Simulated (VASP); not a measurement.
# TiAl (P1) in VASP: single point with r2SCAN

Aim: the single point of TiAl with r2SCAN.

All numbers are computed with VASP 6.6.1; they aren't measurements. Logs are shortened: lines on timing, memory, paths and dates and some standing lists are left out, and cuts for length are marked.

### Step 1. The cell of the first run

The typed cell holds 2 atoms: a = 2.867 Å, b = 2.867 Å, c = 4.678 Å, α = 90.00°, β = 90.00°, γ = 120.00°.

### Step 2. Single point, r2SCAN (all Ti atoms moved +0.075 Å, as atom 1 along Cartesian [1 1 1])

The input, POSCAR:

```
TiAl
1.0
    2.8672622327      0.0000000000      0.0000000000
   -1.4336311163      2.4831219328      0.0000000000
    0.0000000000      0.0000000000      4.6780830000
Ti Al
1 1
Direct
    0.0238210755      0.0174382376      0.0092561996
    0.3333333333      0.6666666667      0.5000000000
```

The input, INCAR.step1:

```
  PREC = Accurate
  ENCUT = 550
  ISMEAR = 0
  SIGMA = 0.15
  LREAL = False
  LASPH = True
  NELM = 120
  NBANDS = 14
  GGA = PE
  ALGO = Normal
  EDIFF = 1E-5
  LWAVE = True
  LCHARG = False
  GGA_COMPAT = False
```

The input, INCAR.step2:

```
  PREC = Accurate
  ENCUT = 550
  EDIFF = 1E-6
  ISMEAR = 0
  SIGMA = 0.15
  LREAL = False
  LASPH = True
  NELM = 120
  ALGO = Normal
  ISIF = 2
  LWAVE = False
  LCHARG = False
  METAGGA = R2SCAN
  LMIXTAU = True
  NBANDS = 14
  ISTART = 1
  GGA_COMPAT = False
```

The input, KPOINTS:

```
regular mesh
0
Gamma
  18 18 10
```

Potentials or basis: VASP PAW PBE potentials, release 64 (Ti_sv, Al).

Run with:

```sh
cat potpaw_PBE.64/Ti_sv/POTCAR potpaw_PBE.64/Al/POTCAR > POTCAR
cp INCAR.step1 INCAR
mpirun -np 1 vasp_std > vasp.out
cp INCAR.step2 INCAR
mpirun -np 1 vasp_std > vasp.out
```

OUTCAR:

```text
PREC = Accurate
   ENCUT = 550
   EDIFF = 1E-6
   ISMEAR = 0
   LREAL = False
   LASPH = True
   NELM = 120
   ISIF = 2
   METAGGA = R2SCAN
   ISTART = 1

 ion  position               nearest neighbor table
   1  0.024  0.017  0.009-   2 2.81   2 2.82   2 2.87   2 2.88   2 2.89   2 2.94
   2  0.333  0.667  0.500-   1 2.81   1 2.82   1 2.87   1 2.88   1 2.89   1 2.94

  LATTYP: Found a hexagonal cell.
 ALAT       =     2.8672622327
 C/A-ratio  =     1.6315504549

  Lattice vectors:

 A1 = (   2.8672622327,   0.0000000000,   0.0000000000)
 A2 = (  -1.4336311163,   2.4831219328,   0.0000000000)
 A3 = (   0.0000000000,   0.0000000000,   4.6780830000)

Analysis of symmetry for initial positions (statically):
=====================================================================
 Subroutine PRICEL returns:
 Original cell was already a primitive cell.

 Routine SETGRP: Setting up the symmetry group for a
 hexagonal supercell.

 Subroutine GETGRP returns: Found  1 space group operations
 (whereof  1 operations were pure point group operations)
 out of a pool of 24 trial point group operations.

The static configuration has the point symmetry C_1 .

Analysis of symmetry for dynamics (positions and initial velocities):
=====================================================================
 Subroutine PRICEL returns:
 Original cell was already a primitive cell.

 Routine SETGRP: Setting up the symmetry group for a
 hexagonal supercell.

 Subroutine GETGRP returns: Found  1 space group operations
 (whereof  1 operations were pure point group operations)
 out of a pool of 24 trial point group operations.

The dynamic configuration has the point symmetry C_1 .

 Subroutine INISYM returns: Found  1 space group operations
 (whereof  1 operations are pure point group operations),
 and found     1 'primitive' translations

----------------------------------------------------------------------------------------

                                     Primitive cell

  volume of cell :      33.3068

  direct lattice vectors                    reciprocal lattice vectors
     2.867262233  0.000000000  0.000000000     0.348764751  0.201359423  0.000000000
    -1.433631116  2.483121933  0.000000000     0.000000000  0.402718846  0.000000000
     0.000000000  0.000000000  4.678083000     0.000000000  0.000000000  0.213762774

  length of vectors
     2.867262233  2.867262233  4.678083000     0.402718846  0.402718846  0.213762774

  position of ions in fractional coordinates (direct lattice)
     0.023821076  0.017438238  0.009256200
     0.333333333  0.666666667  0.500000000

  ion indices of the primitive-cell ions
   primitive index   ion index
                 1           1
                 2           2

----------------------------------------------------------------------------------------

 KPOINTS: regular mesh

Automatic generation of k-mesh.
 Grid dimensions read from file:
 generate k-points for:   18   18   10

 Generating k-lattice:

  Cartesian coordinates                     Fractional coordinates (reciprocal lattice)
     0.019375820  0.011186635  0.000000000     0.055555556  0.000000000  0.000000000
     0.000000000  0.022373269  0.000000000     0.000000000  0.055555556  0.000000000
     0.000000000  0.000000000  0.021376277     0.000000000  0.000000000  0.100000000

  Length of vectors
     0.022373269  0.022373269  0.021376277

  Shift w.r.t. Gamma in fractional coordinates (k-lattice)
     0.000000000  0.000000000  0.000000000

 Subroutine IBZKPT returns following result:
 ===========================================

 Found   1624 irreducible k-points:

 Following reciprocal coordinates:
            Coordinates               Weight
  0.000000  0.000000  0.000000      1.000000
  0.055556 -0.000000  0.000000      2.000000
  0.000000  0.055556  0.000000      2.000000
 -0.055556  0.055556  0.000000      2.000000
  0.111111 -0.000000  0.000000      2.000000
  0.000000  0.111111  0.000000      2.000000
[... 16 lines left out ...]
  0.444444 -0.000000  0.000000      2.000000
  0.000000  0.444444  0.000000      2.000000
 [... further k-points ...]
   k-points           NKPTS =   1624   k-points in BZ     NKDIM =   1624   number of bands    NBANDS=     14
   number of dos      NEDOS =    301   number of ions     NIONS =      2
   total plane-waves  NPLWV =  20736
   dimension x,y,z NGX =    24 NGY =   24 NGZ =   36
   dimension x,y,z NGXF=    48 NGYF=   48 NGZF=   72
   ions per type =               1   1
   NGX,Y,Z   is equivalent  to a cutoff of  13.92, 13.92, 12.79 a.u.
   NGXF,Y,Z  is equivalent  to a cutoff of  27.83, 27.83, 25.59 a.u.
 SYSTEM =  unknown system
   PREC   = accura    normal or accurate (medium, high low for compatibility)
   ISTART =      1    job   : 0-new  1-cont  2-samecut
   ICHARG =      0    charge: 1-file 2-atom 10-const
   ISPIN  =      1    spin polarized calculation?
   LNONCOLLINEAR =      F non collinear calculations
   LSORBIT =      F    spin-orbit coupling
   LASPH  =      T    aspherical Exc in radial PAW
   ENCUT  =  550.0 eV  40.42 Ry    6.36 a.u.   5.48  5.48  8.95*2*pi/ulx,y,z
   NELM   =    120;   NELMIN=  2; NELMDL=  0     # of ELM steps
   EDIFF  = 0.1E-05   stopping-criterion for ELM
   LREAL  =      F    real-space projection
   EDIFFG = 0.1E-04   stopping-criterion for IOM
   NSW    =      0    number of steps for IOM
   IBRION =     -1    ionic relax: 0-MD 1-quasi-New 2-CG
   NFREE  =      0    steps in history (QN), initial steepest desc. (CG)
   ISIF   =      2    stress and relaxation
   ISYM   =      2    0-nonsym 1-usesym 2-fastsym
   POTIM  = 0.5000    time-step for ionic-motion
   TEBEG  =    0.0;   TEEND  =   0.0 temperature during run
   PSTRESS=    0.0 pullay stress
   NELECT =      15.0000    total number of electrons
   NUPDOWN=      -1.0000    fix difference up-down
   EMIN   =  10.00;   EMAX   =-10.00  energy-range for DOS
   EFERMI =   0.00;   METHOD = LEGACY
   ISMEAR =     0;   SIGMA  =   0.15  broadening in eV -4-tet -1-fermi 0-gaus
   EFERMI_NEDOS =   21; number of points for ismear=-14 and -15
   IALGO  =     38    algorithm
   IMIX   =      4    mixing-type and parameters
     AMIX     =   0.40;   BMIX     =  1.00
     AMIX_MAG =   1.60;   BMIX_MAG =  1.00
  volume/ion in A,a.u.               =      16.65       112.38
  Fermi-wavevector in a.u.,A,eV,Ry     =   1.254857  2.371335 21.424622  1.574665
  Thomas-Fermi vector in A             =   2.388641
   LORBIT       =      0    0 simple, 1 ext, 2 COOP (PROOUT), +10 PAW based schemes
   METAGGA = R2SCAN    functional components
   LHFCALC =     F    Hartree Fock is set to
   AEXX    =    0.0000 exact exchange contribution
   IVDW    =     0    specifies the selected vdW correction
   LEPSILON=     F    determine dielectric tensor
   LRPA    =     F    only Hartree local field effects (RPA)
 non-spin polarized calculation
 Gauss-broadening in eV      SIGMA  =   0.15
  energy-cutoff  :      550.00
  volume of cell :       33.31
 maximum number of plane-waves:      1008
 NGX is ok and might be reduce to    24

 number of electron      15.0000001 magnetization

 Free energy of the ion-electron system (eV)
  ---------------------------------------------------
  ext. energy  EPLUGINS =         0.00000000
  ---------------------------------------------------
  free energy    TOTEN  =       -20.23632251 eV

  energy without entropy =      -20.21086802  energy(sigma->0) =      -20.22359527

 E-fermi :   7.8381     XC(G=0): -11.7465

 val. band max:        7.8380402231   @ k =   0.2222  -0.3333  -0.4000
 cond. band min:       7.8392316578   @ k =   0.3333  -0.1667   0.3000
 fundamental gap:      0.0011914346
 Fermi energy:         7.8381084762

 k-point     1 :       0.0000    0.0000    0.0000
  band No.  band energies     occupation
      1     -51.0200      2.00000
      2     -26.2960      2.00000
      3     -25.8664      2.00000
      4     -25.8627      2.00000
      5      -1.6150      2.00000
      6       5.3993      2.00000
      7       5.7574      2.00000
      8       9.2675      0.00000
      9       9.2752      0.00000
     10      10.8845      0.00000
     11      10.9216      0.00000
     12      12.0478      0.00000
     13      21.5046      0.00000
     14      21.5150      0.00000

 k-point     2 :       0.0556   -0.0000    0.0000
  band No.  band energies     occupation
      1     -51.0170      2.00000
      2     -26.2931      2.00000
      3     -25.8851      2.00000
      4     -25.8669      2.00000
      5      -1.5337      2.00000
      6       5.4852      2.00000
      7       5.7757      2.00000
      8       9.1864      0.00000
      9       9.3401      0.00000
     10      10.8624      0.00000
     11      10.9323      0.00000
     12      12.0659      0.00000
     13      20.1660      0.00000
     14      20.7449      0.00000

 k-point     3 :       0.0000    0.0556    0.0000
  band No.  band energies     occupation
      1     -51.0170      2.00000
      2     -26.2931      2.00000
      3     -25.8822      2.00000
      4     -25.8699      2.00000
      5      -1.5336      2.00000
      6       5.4850      2.00000
      7       5.7739      2.00000
      8       9.1928      0.00000
      9       9.3338      0.00000
     10      10.8840      0.00000
     11      10.9132      0.00000
     12      12.0676      0.00000
     13      20.1482      0.00000
     14      20.7574      0.00000
[... 324 lines left out ...]
 k-point    23 :       0.4444   -0.0000    0.0000
  band No.  band energies     occupation
      1     -50.9226      2.00000
      2     -26.4512      2.00000
      3     -26.2005      2.00000
      4     -25.9960      2.00000
      5       3.1529      2.00000
      6       5.5796      2.00000
      7       6.3327      2.00000
      8       6.9263      2.00000
      9      10.2109      0.00000
     10      11.9196      0.00000
     11      11.9545      0.00000
     12      12.0178      0.00000
     13      13.3167      0.00000
     14      16.2972      0.00000

 k-point    24 :       0.0000    0.4444    0.0000
  band No.  band energies     occupation
      1     -50.9225      2.00000
      2     -26.4490      2.00000
      3     -26.2001      2.00000
      4     -25.9992      2.00000
      5       3.1553      2.00000
      6       5.6093      2.00000
      7       6.2608      2.00000
      8       6.9057      2.00000
      9      10.2353      0.00000
     10      11.9195      0.00000
     11      11.9944      0.00000
     12      12.0925      0.00000
     13      13.3174      0.00000
     14      16.3112      0.00000

 [... further k-points ...]
[... 5 lines left out ...]
  --------------------------------------------------------------------------------------
  -------------------------------------------------------------------------------------
  Total       -0.2157838      0.0825382     -0.3983473     -0.1529530      0.0163519      0.0145084
  in kB      -10.3799684      3.9703824    -19.1619237     -7.3575845      0.7865852      0.6979077
  external PRESSURE =      -8.5238365 kB  Pullay stress =       0.0000000 kB

 VOLUME and BASIS-vectors are now :
 -----------------------------------------------------------------------------
  energy-cutoff  :      550.00
  volume of cell :       33.31
      direct lattice vectors                 reciprocal lattice vectors
     2.867262233  0.000000000  0.000000000     0.348764751  0.201359423  0.000000000
    -1.433631116  2.483121933  0.000000000     0.000000000  0.402718846  0.000000000
     0.000000000  0.000000000  4.678083000     0.000000000  0.000000000  0.213762774

 POSITION                                       TOTAL-FORCE (eV/Angst)
 -----------------------------------------------------------------------------------
      0.04330      0.04330      0.04330        -0.081853     -0.091824     -0.321706
     -0.00000      1.65541      2.33904         0.081853      0.091824      0.321706
 -----------------------------------------------------------------------------------
    total drift:                               -0.000145      0.000018     -0.000315

  FREE ENERGIE OF THE ION-ELECTRON SYSTEM (eV)
  ---------------------------------------------------
  free  energy   TOTEN  =       -20.2363225130 eV

  energy  without entropy=      -20.2108680205  energy(sigma->0) =      -20.22359527
```

Run time: 59 min. Hardware: 1 thread of Oxide Virtual Turin-like, shared host; peak memory 0.86 GiB.

What came out:

```yaml
Free_energy: -20.2363 eV
Pressure: -0.9 GPa
Largest_force: 0.344 eV/Å
Band_gap_on_the_k_mesh: zero (an odd number of electrons rules out a gap without spin polarisation)
```

Forces on the atoms (eV/Å):
```
Ti  -0.082 -0.092 -0.322
Al   0.082  0.092  0.322
```

Stress tensor (GPa, compression positive):
```
-1.04 -0.74  0.07
-0.74  0.40  0.08
 0.07  0.08 -1.92
```

Levels at points of the mesh, in eV from the Fermi level:
```tsv
k point	band 4	band 5	band 6	band 7	band 8	band 9	band 10	band 11	band 12	band 13
(0.00, 0.00, 0.00)	-33.70	-9.45	-2.44	-2.08	1.43	1.44	3.05	3.08	4.21	13.67
(0.50, 0.00, 0.00)	-33.84	-3.91	-3.02	-1.49	-1.00	2.35	4.20	4.20	4.30	5.58
(0.00, 0.50, 0.00)	-33.84	-3.92	-2.98	-1.56	-1.01	2.38	4.20	4.26	4.35	5.61
(0.50, 0.50, 0.00)	-33.84	-3.92	-2.99	-1.55	-1.01	2.37	4.20	4.26	4.31	5.60
(0.00, 0.00, 0.50)	-33.70	-8.52	-5.63	-0.43	1.44	1.45	2.97	3.00	7.10	11.53
(0.50, 0.00, 0.50)	-33.84	-3.81	-2.53	-1.93	0.45	1.06	2.15	3.21	4.20	6.80
(0.00, 0.50, 0.50)	-33.84	-3.81	-2.60	-1.87	0.38	1.06	2.17	3.27	4.20	6.85
(0.50, 0.50, 0.50)	-33.84	-3.81	-2.58	-1.89	0.40	1.06	2.16	3.26	4.20	6.83
```

Caveat: the cell differs from its parent crystal (all Ti atoms moved +0.075 Å, as atom 1 along Cartesian [1 1 1]); the PAW data sets were made with another functional, which shifts forces and pressure a little.
